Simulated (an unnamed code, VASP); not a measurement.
## One calculation of HfO2, two programs

File POSCAR:

```
HfO2
1.0
    0.0000000000      2.5575000000      2.5575000000
    2.5575000000      0.0000000000      2.5575000000
    2.5575000000      2.5575000000      0.0000000000
Hf O
1 2
Direct
    0.0000000000      0.0000000000      0.0000000000
    0.7500000000      0.7500000000      0.7500000000
    0.2500000000      0.2500000000      0.2500000000
```

File INCAR.step1:

```
ALGO = Normal
EDIFF = 1E-5
ENCUT = 580
GGA = PE
GGA_COMPAT = F
ISIF = 2
ISMEAR = 0
LASPH = T
LREAL = F
LWAVE = T
NBANDS = 18
NELM = 120
PREC = Accurate
SIGMA = 0.01
```

INCAR.step2

```
AEXX = 0.1
ALGO = Normal
EDIFF = 1E-6
ENCUT = 580
GGA_COMPAT = F
ISIF = 2
ISMEAR = 0
ISTART = 1
IVDW = 13
LASPH = T
LCHARG = T
LELF = T
LHFCALC = T
LMIXTAU = T
LREAL = F
LVHAR = T
LWAVE = F
METAGGA = R2SCAN
NBANDS = 18
NELM = 120
PREC = Accurate
PRECFOCK = Normal
SIGMA = 0.01
VDW_A1 = 0.4944
VDW_A2 = 5.9019
VDW_S6 = 1.0
VDW_S8 = 0.8324
```

File KPOINTS:

```
k-points
0
Gamma
  6 6 6
```

input.yaml

```yaml
crystal:
  lattice: { a: 5.115, b: 5.115, c: 5.115, alpha: 90.0, beta: 90.0, gamma: 90.0 }
  space_group: 225
  reduce_to_primitive: true
  atoms:
    - { symbol: Hf, wyckoff: "4a", position: [0.0, 0.0, 0.0] }
    - { symbol: O, wyckoff: "8c", position: [0.25, 0.25, 0.75] }
hamiltonian:
  xc: r2scanh
  pseudopotentials: { kind: paw, partial_waves: polarizable }
  dispersion: d4
kpoints:
  mp_grid: { grid: [6, 6, 6] }
scf:
  occupations: { method: gaussian, width: 0.01 }
  n_extra_bands: 7
output:
  forces: true
  stress: true
  eigenvalues: true
  dos: { projected: true, de: 0.05 }
```

Alike in both runs: functional r2SCANh; dispersion D4; k mesh 6 × 6 × 6; occupations gaussian, width 0.01 eV; no spin polarisation.

|  | VASP | unnamed code |
| --- | --- | --- |
| version | VASP 6.6.1 | unnamed code |
| potentials or method | VASP PAW PBE potentials, release 64 (Hf_pv, O) | unnamed-code PAW polarizable |
| plane-wave cutoff (eV) | 580 | 500 |
| valence electrons in the cell | 22 | 38 |
| task | single point | projected density of states |

```tsv
	VASP	unnamed code	unnamed code less VASP
gap on the k mesh at the Fermi level (eV)	5.06	5.08	+0.017
least direct gap on the mesh (eV)	5.06	5.08	+0.017
pressure (GPa)	-15.4	-11.1	+4.27
```

VASP's potentials were made for PBE, not for r2SCANh. One of these differences is far larger than is usual between the two programs; its cause wasn't traced. VASP's potentials hold 22 valence electrons a cell and the unnamed code's 38, so a difference there can come from the potentials and not from the codes.

Neither program's run includes spin-orbit coupling.

How long it took:

- unnamed code: 52 s of wall time on 2 threads of an Arm Neoverse N1, started by `dft run input.yaml --threads 2 --pin off --max-ram 5120MiB --backend cpu --events-out ev --progress --plain --runs-dir out`.

Each run was timed once on a host shared with other jobs, which can slow it. A time includes anything else that the run computed. The unnamed code was a development build.
